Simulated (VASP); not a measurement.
Wanted: the native input for a VASP 6.6.1 run.

| Quantity | Value |
| --- | --- |
| Task | single point |
| Functional | PBE |
| Potentials or basis | VASP PAW PBE potentials, release 64 (Si, Ni) |
| Cutoff | 600 eV |
| k mesh | 9 × 9 × 11 |
| Occupations | gaussian, width 0.1 eV |
| Spin | no spin polarisation |
| Dipole correction | no |
| Further INCAR settings | ALGO = Normal; EDIFF = 1e-06; NBANDS = 16; ISYM = 0 |

The structure of Si2Ni lies in POSCAR:

```
Si2Ni
1.0
    3.8515146162      0.0000000000      0.0000000000
   -1.9257573081      3.3355095007      0.0000000000
    1.9257573081      1.1118365002      3.1447485155
Si Ni
2 1
Direct
    0.5000000000      0.7500000000      0.7500000000
    0.5000000000      0.2500000000      0.2500000000
    0.0000000000      0.0000000000      0.0000000000
```

The input as run:

INCAR

```
PREC     = Accurate       # precision mode
ENCUT    = 600            # plane-wave cutoff, eV
EDIFF    = 1E-6           # SCF threshold, eV
ISMEAR   = 0              # smearing method
SIGMA    = 0.1            # smearing width, eV
LREAL    = False          # projectors in reciprocal space
LASPH    = True           # aspherical terms in the spheres
NELM     = 120            # most SCF steps
ALGO     = Normal         # electronic algorithm
ISIF     = 2              # what is computed and relaxed
LWAVE    = False          # write WAVECAR
LCHARG   = False          # write CHGCAR
GGA      = PE             # functional
ISYM     = 0            
NBANDS   = 16             # bands
GGA_COMPAT= False
```

KPOINTS

```
regular mesh
0
Gamma
  9 9 11
```

Potentials or basis: VASP PAW PBE potentials, release 64 (Si, Ni).

Run with:

```bash
$ cat potpaw_PBE.64/Si/POTCAR potpaw_PBE.64/Ni/POTCAR > POTCAR
$ mpirun -np 1 vasp_std > vasp.out
```

It gave:

```
Pressure               : -0.1 GPa
Band gap on the k mesh : zero (bands 9 and 10 overlap by 2.14 eV)
```

Wall time 8.8 min on 1 thread of Intel Xeon 8259CL (shared host), peak memory 0.42 GiB.
